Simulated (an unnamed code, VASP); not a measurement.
**Ir: VASP beside the unnamed code**

```xyz
2
Lattice="2.7514 0.0000 0.0000 -1.3757 2.3828 0.0000 0.0000 0.0000 4.4623" Properties=species:S:1:pos:R:3 pbc="T T T"
Ir    0.0000    1.5885    1.1156
Ir    1.3757    0.7943    3.3467
```

Alike in both runs: task single point; functional PBEsol-based global hybrid with a share of 0.25 of exact exchange; k mesh 6 × 6 × 3; occupations fermi-dirac, width 0.05 eV; no spin polarisation.

|  | VASP | unnamed code |
| --- | --- | --- |
| version | VASP 6.6.1 | unnamed code |
| potentials or method | VASP PAW PBE potentials, release 64 (Ir) | unnamed-code PAW |
| plane-wave cutoff (eV) | 520 | 420 |
| valence electrons in the cell | 18 | 34 |

```csv
,VASP,unnamed code,unnamed code less VASP
gap on the k mesh at the Fermi level (eV),none,none,-
pressure (GPa),-19.8,-22.2,-2.34
"traceless stress, the component that is largest in VASP (GPa)",-9.99,-10.30,-0.316
```

VASP's potentials were made for PBE, not for PBEsol-based global hybrid. A gap of «none» marks a metal or a gap that the smearing closes. VASP's potentials hold 18 valence electrons a cell and the unnamed code's 34, so a difference there can come from the potentials and not from the codes.

The k mesh is coarse, so the values compare programs but aren't converged. Neither program's run includes spin-orbit coupling.

Time and hardware:

- unnamed code: 7.4 s of wall time on 1 NVIDIA H100 GPU, with 2 threads of an AMD EPYC 7R13 (Zen 3).

Each time is that of a single run on a shared host, so it is rough. A time includes anything else that the run computed. The unnamed code was a development build. These times show the scale of the cost.
